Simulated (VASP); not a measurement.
Set up this calculation in VASP 6.6.1, as the native input.

```yaml
Task: single point
Functional: PBE
Dispersion: D3(BJ)
Potentials_or_basis: VASP PAW PBE potentials, release 64 (Mg, O)
Cutoff: 520 eV
k_mesh: 9 × 9 × 1
Occupations: gaussian, width 0.05 eV
Spin: no spin polarisation
Dipole_correction: yes
Further_INCAR_settings: ALGO = Normal; EDIFF = 1e-06; NBANDS = 16; NELMDL = -8
```

The structure of MgO lies in POSCAR:

```
MgO
1.0
    3.2945171183      0.0000000000      0.0000000000
   -1.6472585592      2.8531355176      0.0000000000
    0.0000000000      0.0000000000     17.5000000000
Mg O
2 2
Direct
    0.3333333333      0.6666666667      0.2571428571
    0.8888888889      0.1111111111      0.4725714286
    0.6666666667      0.3333333333      0.2571428571
    0.5555555556      0.4444444444      0.4725714286
```

This cell differs from its parent crystal: layers slid over each other.

The input as run:

INCAR

```
SYSTEM = MgO
PREC     = Accurate       ! precision mode
ENCUT    = 520            ! plane-wave cutoff, eV
EDIFF    = 1E-6           ! SCF threshold, eV
ISMEAR   = 0              ! smearing method
SIGMA    = 0.05           ! smearing width, eV
LREAL    = .False.        ! projectors in reciprocal space
LASPH    = .True.         ! aspherical terms in the spheres
NELM     = 120            ! most SCF steps
ALGO     = Normal         ! electronic algorithm
ISIF     = 2              ! what is computed and relaxed
LWAVE    = .False.        ! write WAVECAR
LCHARG   = .True.         ! write CHGCAR
LDIPOL   = .True.       
IDIPOL   = 3            
DIPOL    = 0.5 0.5 0.365
GGA      = PE             ! functional
IVDW     = 12             ! dispersion correction
LELF     = .True.         ! ELF
LVHAR    = .True.       
LVACPOTAV= .True.       
NBANDS   = 16             ! bands
GGA_COMPAT= .False.      
NELMDL   = -8
```

KPOINTS

```
Automatic mesh
0
Gamma
  9 9 1
  0 0 0
```

Potentials or basis: VASP PAW PBE potentials, release 64 (Mg, O).

Run with:

```sh
$ cat potpaw_PBE.64/Mg/POTCAR potpaw_PBE.64/O/POTCAR > POTCAR
$ mpirun -np 1 vasp_std > vasp.out
```

It gave:

* Largest force: 0.101 eV/Å
* Band gap on the k mesh: 2.87 eV (least direct gap 3.32 eV)
* Dispersion energy per atom: -0.112 eV

Caveat: the cell differs from its parent crystal (layers slid over each other).

Run time: 2.4 min on 1 thread of Intel Xeon 8481C, with other jobs on the host, peak memory 0.34 GiB.
